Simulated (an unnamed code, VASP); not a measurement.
# Two plane-wave programs on Ni

File INCAR:

```
SYSTEM = Ni
PREC     = Accurate       ! precision mode
ENCUT    = 520            ! plane-wave cutoff, eV
EDIFF    = 1E-7           ! SCF threshold, eV
ISMEAR   = -1             ! smearing method
SIGMA    = 0.05           ! smearing width, eV
LREAL    = .FALSE.        ! projectors in reciprocal space
LASPH    = .TRUE.         ! aspherical terms in the spheres
NELM     = 150            ! most SCF steps
ALGO     = Normal         ! electronic algorithm
ISIF     = 2              ! what is computed and relaxed
LWAVE    = .FALSE.        ! write WAVECAR
LCHARG   = .FALSE.        ! write CHGCAR
ISPIN    = 2              ! spin polarisation
MAGMOM   = 1 1 1 1 1 1 1  ! initial moments
LORBIT   = 11             ! projections on sites
LMAXMIX  = 4              ! l up to which the mixer works
LDIPOL   = .TRUE.       
IDIPOL   = 3            
DIPOL    = 0.5 0.5 0.500
GGA      = PE             ! functional
NBANDS   = 48             ! bands
```

File KPOINTS:

```
Automatic mesh
0
G
  19 19 1
  0 0 0
```

The input POSCAR:

```
Ni
1.0
    2.4880369114      0.0000000000      0.0000000000
   -1.2440184557      2.1547031708      0.0000000000
    0.0000000000      0.0000000000     28.1888000000
Ni
7
Direct
    0.0000000000      0.0000000000      0.2837999171
    0.3333333340      0.6666666660      0.3558666113
    0.6666666670      0.3333333330      0.4279333055
    0.0000000000      0.0000000000      0.4999999997
    0.3333333340      0.6666666660      0.5720666945
    0.6666666670      0.3333333330      0.6441333887
    0.0000000000      0.0000000000      0.7162000829
```

Input for the unnamed code:

```yaml
crystal:
  lattice:
    - [2.4880369114, 0.0, 0.0]
    - [-1.2440184557, 2.1547031708, 0.0]
    - [0.0, 0.0, 28.1888]
  atoms:
    - { symbol: Ni, position: [0.0, 0.0, 0.2837999171], spin: 1.0 }
    - { symbol: Ni, position: [0.333333334, 0.666666666, 0.3558666113], spin: 1.0 }
    - { symbol: Ni, position: [0.666666667, 0.333333333, 0.4279333055], spin: 1.0 }
    - { symbol: Ni, position: [0.0, 0.0, 0.4999999997], spin: 1.0 }
    - { symbol: Ni, position: [0.333333334, 0.666666666, 0.5720666945], spin: 1.0 }
    - { symbol: Ni, position: [0.666666667, 0.333333333, 0.6441333887], spin: 1.0 }
    - { symbol: Ni, position: [0.0, 0.0, 0.7162000829], spin: 1.0 }
magnetization:
  spin_polarized: true
kpoints:
  mp_grid: { grid: [19, 19, 1] }
scf:
  occupations: { method: fermi_dirac, width: 0.05 }
hamiltonian:
  xc: pbe
  pseudopotentials: { kind: paw }
output:
  forces: true
  stress: true
  eigenvalues: true
  populations: true
efield:
  axis: 3
  amplitude: 0
  dipole_correction: true
```

Alike in both runs: task single point; functional PBE; k mesh 19 × 19 × 1; occupations fermi-dirac, width 0.05 eV; collinear spin.

|  | VASP | unnamed code |
| --- | --- | --- |
| version | VASP 6.6.1 | unnamed code |
| potentials or method | VASP PAW PBE potentials, release 64 (Ni) | PAW with the unnamed code's default frozen-core files, scalar-relativistic |
| plane-wave cutoff (eV) | 520 | 420 |
| valence electrons in the cell | 70 | 126 |

The unnamed code gave:

* rms of the force components (eV/Å): 0.061
* net moment per atom (μB): 0.66
* size of the moment on the site where the two differ most (μB): 0.72

Q: Which values does VASP return?

A: rms of the force components (eV/Å): 0.061; net moment per atom (μB): 0.64; size of the moment on the site where the two differ most (μB): 0.67.

Site moments also hang on the region over which each program counts them. Atom by atom the forces differ by 0.001 eV/Å (rms over components). VASP's potentials hold 70 valence electrons a cell and the unnamed code's 126, so a difference there can come from the potentials and not from the codes.

Cost of the runs:

|  | unnamed code | VASP |
| --- | --- | --- |
| wall time | 71 s | not given |
| run on | 4 threads | 1 core |
| processor | Arm Neoverse V2 | virtual AMD Turin |
| launch command | `dft run input.yaml --threads 4 --pin off --max-ram 12288MiB --backend cpu --events-out ev --progress --plain --runs-dir out` | `mpirun -np 1 vasp_std > vasp.out` |

Each time is that of a single run on a shared host, so it is rough. A time includes anything else that the run computed. The unnamed code was a development build.
